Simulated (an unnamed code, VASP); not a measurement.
**S: VASP beside the unnamed code**

```
S
1.0
     0.00000    2.89319    2.89319
     2.89319    0.00000    2.89319
     2.89319    2.89319    0.00000
S
2
Direct
  0.50000 0.50000 0.50000
  0.75000 0.75000 0.75000
```

Alike in both runs: functional PBE; k mesh 6 × 6 × 6; occupations gaussian, width 0.1 eV; no spin polarisation.

The unnamed code relaxed the structure, and its values are those at the end. VASP's run is a single point on that final structure, the one shown.

```csv
,VASP,unnamed code
version,VASP 6.6.1,unnamed code
potentials or method,"VASP PAW PBE potentials, release 64 (S)","scalar-relativistic, plane waves, PAW"
plane-wave cutoff (eV),500,420
valence electrons in the cell,12,12
```

The unnamed code gave:

```
gap on the k mesh at the Fermi level (eV) : none
pressure (GPa)                            : -0.1
```

Problem. What did VASP give for the same quantities?

Solution. gap on the k mesh at the Fermi level (eV): none; pressure (GPa): -0.2.

A gap of «none» marks a metal or a gap that the smearing closes. With one functional, cell and mesh, what is left measures potentials, basis and numerics.

Time and hardware:

|  | VASP | unnamed code |
| --- | --- | --- |
| wall time | not given | 0.85 s |
| run on | 1 core | 4 threads |
| processor | Intel Xeon 8259CL | not recorded |
| launch command | `mpirun -np 1 vasp_std > vasp.out` | `dft run input.yaml --threads 4 --pin off --max-ram 8192MiB --backend cpu --events-out ev --progress --plain --runs-dir out` |

Each run was timed once on a host shared with other jobs, which can slow it. The unnamed code's time covers its whole relaxation, of 5 steps. The unnamed code was a development build.
